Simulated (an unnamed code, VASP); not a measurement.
**W: VASP beside the unnamed code**

```
W
1.0
     2.71471    0.00000    0.00000
    -0.90490    2.55945    0.00000
     0.00000    0.00000   24.86620
W
5
Direct
  0.00000 0.00000 0.32172
  0.50000 0.50000 0.41086
  0.00000 0.00000 0.50000
  0.50000 0.50000 0.58914
  0.00000 0.00000 0.67828
```

Alike in both runs: task single point; functional LDA; k mesh 16 × 16 × 1; occupations fermi-dirac, width 0.05 eV; no spin polarisation.

|  | VASP | unnamed code |
| --- | --- | --- |
| version | VASP 6.6.1 | unnamed code |
| potentials or method | VASP PAW LDA potentials, release 64 (W_sv) | PAW with the unnamed code's default frozen-core files, scalar-relativistic |
| plane-wave cutoff (eV) | 520 | 420 |
| valence electrons in the cell | 70 | 70 |

|  | VASP | unnamed code | unnamed code less VASP |
| --- | --- | --- | --- |
| rms of the force components (eV/Å) | 0.314 | 0.331 | +0.0175 |

LDA's correlation is that of Perdew and Zunger in VASP and of Perdew and Wang (1992) in the unnamed code. Atom by atom the forces differ by 0.030 eV/Å (rms over components).

Spin-orbit coupling is off throughout.

Time and hardware:

|  | VASP | unnamed code |
| --- | --- | --- |
| wall time | not given | 24 s |
| run on | 2 cores (one MPI rank each) | 2 threads |
| processor | AMD EPYC 9R45 (Zen 5) | Intel Xeon Platinum 8488C (Sapphire Rapids) |
| launch command | `mpirun -np 2 vasp_std > vasp.out` | `dft run input.yaml --threads 2 --pin off --max-ram 4096MiB --backend cpu --events-out ev --progress --plain --runs-dir out` |

Each time is that of a single run on a host shared with other jobs, which can slow it. A run may also have computed things that aren't shown. The unnamed code was a development build.
